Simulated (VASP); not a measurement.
A run of VASP 6.6.1 is set up as follows.

The input INCAR:

```
SYSTEM = SiO2
  PREC = Accurate
  ENCUT = 520
  EDIFF = 1E-7
  ISMEAR = -1
  SIGMA = 0.05
  LREAL = .FALSE.
  LASPH = .TRUE.
  NELM = 100
  ALGO = Normal
  ISIF = 2
  LWAVE = .FALSE.
  LCHARG = .FALSE.
  GGA = CA
  NBANDS = 44
```

File KPOINTS:

```
regular mesh
0
G
  6 6 4
  0 0 0
```

The input POSCAR:

```
SiO2
1.0
    4.9482028725      0.0000000000      0.0000000000
    0.0000000000      4.9482028725      0.0000000000
    0.0000000000      0.0000000000      6.8779792390
Si O
4 8
Direct
    0.8038722559      0.8038722559      0.5000000000
    0.6961277441      0.3038722559      0.2500000000
    0.3038722559      0.6961277441      0.7500000000
    0.1961277441      0.1961277441      0.0000000000
    0.7624864471      0.1123318111      0.4328524517
    0.8876681889      0.2375135529      0.0671475483
    0.1123318111      0.7624864471      0.5671475483
    0.2624864471      0.3876681889      0.8171475483
    0.2375135529      0.8876681889      0.9328524517
    0.7375135529      0.6123318111      0.3171475483
    0.3876681889      0.2624864471      0.1828524517
    0.6123318111      0.7375135529      0.6828524517
```

Potentials or basis: VASP PAW LDA potentials, release 64 (Si, O).

Run with:

```sh
$ cat potpaw_LDA.64/Si/POTCAR potpaw_LDA.64/O/POTCAR > POTCAR
$ mpirun -np 1 vasp_std > vasp.out
```

Task: Predict the band gap on the k mesh.

Result: 5.55 eV.

Task: Estimate the largest force.

Result: 0.028 eV/Å.

Task: Predict the pressure.

Result: 0.6 GPa.

Forces on the atoms (eV/Å):
```
Si   0.020  0.020  0.000
Si  -0.020  0.020  0.000
Si   0.020 -0.020  0.000
Si  -0.020 -0.020  0.000
O    0.003  0.019  0.020
O   -0.019 -0.003 -0.020
O    0.019  0.003 -0.020
O    0.003 -0.019 -0.020
O   -0.003 -0.019  0.020
O   -0.003  0.019 -0.020
O   -0.019  0.003  0.020
O    0.019 -0.003  0.020
```

A k mesh can miss the band edges.

The LDA single point behind this (12 atoms in its input) took 5.4 min (wall time) on one MPI rank of Intel Xeon Platinum 8488C (Sapphire Rapids). The host was shared with other jobs, which can slow a run.
